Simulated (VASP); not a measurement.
Crystal: Si.

```
CELL_PARAMETERS angstrom
4.84816 0.00000 0.00000
0.00000 4.84816 0.00000
0.00000 0.00000 2.61649
ATOMIC_POSITIONS crystal
Si 0.00000 0.00000 0.50000
Si 0.50000 0.50000 0.00000
Si 0.50000 0.00000 0.00000
Si 0.00000 0.50000 0.00000
```

| Quantity | Value |
| --- | --- |
| Program | VASP 6.6.1 |
| Task | relaxation of cell and atoms |
| Functional | PBE |
| Potentials or basis | VASP PAW PBE potentials, release 64 (Si) |
| Cutoff | 600 eV |
| k mesh | 10 × 10 × 18 |
| Occupations | gaussian, width 0.1 eV |
| Spin | no spin polarisation |

At the start: pressure 0.6 GPa; volume 15.37 Å³/atom.

Q: How do energy, volume and symmetry change on relaxing?

A: Over 6 steps the energy falls by 5.7 meV/atom and the volume is 15.46 Å³/atom (+0.6 %); space group P4/mmm (No. 123, to 0.1 Å) before and after.

Step by step:
```tsv
step	energy change (eV)	largest force (eV/Å)	pressure (GPa)	volume (Å³)
1	0.0000	0.0000	0.60	61.50
2	-0.0165	0.0000	-0.26	62.00
3	-0.0208	0.0000	-0.97	62.46
4	-0.0209	0.0000	-0.86	62.38
5	-0.0224	0.0000	0.36	61.63
6	-0.0227	0.0000	-0.02	61.85
```

Final structure:
```
Si
1.0
     4.92238    0.00000    0.00000
     0.00000    4.92238    0.00000
     0.00000    0.00000    2.55283
Si
4
Direct
  0.00000 0.00000 0.50000
  0.50000 0.50000 0.00000
  0.50000 0.00000 0.00000
  0.00000 0.50000 0.00000
```

Run time: the PBE cell relaxation behind this (4 atoms in its input) took 7.4 min of wall time on one MPI rank of Intel Xeon Platinum 8259CL (Skylake/Cascade Lake). Launch command: `mpirun -np 1 vasp_std > vasp.out`. The host was shared, so the time is rough.
